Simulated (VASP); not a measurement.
Co2SbS2:

```
CELL_PARAMETERS angstrom
0.00000 3.68334 0.00000
3.68334 0.00000 0.00000
1.84167 1.84167 -6.46037
ATOMIC_POSITIONS crystal
Sb 0.00000 0.00000 0.00000
S 0.35370 0.35370 0.29260
S 0.64630 0.64630 0.70740
Co 0.75000 0.25000 0.50000
Co 0.25000 0.75000 0.50000
```

Base run:

```yaml
Program: VASP 6.6.1
Functional: PBEsol
Potentials_or_basis: VASP PAW PBE potentials, release 64 (Sb, S, Co)
Cutoff: 600 eV
k_mesh: 5 × 5 × 5
Occupations: gaussian, width 0.1026 eV
Spin: no spin polarisation
```

Its results: band gap on the k mesh zero (an odd number of electrons rules out a gap without spin polarisation); pressure -12.0 GPa; largest force 1.577 eV/Å.

Task: The run is repeated on the same cell with these changes: hubbard terms from none to Co d U = 3.0 eV. What comes out?

Result: Band gap on the k mesh zero (an odd number of electrons rules out a gap without spin polarisation); pressure -14.0 GPa; largest force 1.749 eV/Å.

Caveats: the PAW data sets were made with another functional, which shifts forces and pressure a little; spin-orbit coupling is left out, which moves the levels of the heavy elements; an odd number of electrons without spin polarisation forces a metal; a magnetic or distorted state may lie lower; the run has no spin polarisation; the stress differs along the axes, from -14 to -8 GPa (at least some runs); the stress differs along the axes, from -16 to -9 GPa (at least some runs).

Wall-clock times with 5 atoms in the input: PBEsol+U single point, 74 s; PBEsol single point, 79 s. They ran on one MPI rank of Intel Xeon (Emerald Rapids). Launch command: `mpirun -np 1 vasp_std > vasp.out`. This isn't a like-for-like benchmark. The hosts were shared with other jobs, which can slow a run.
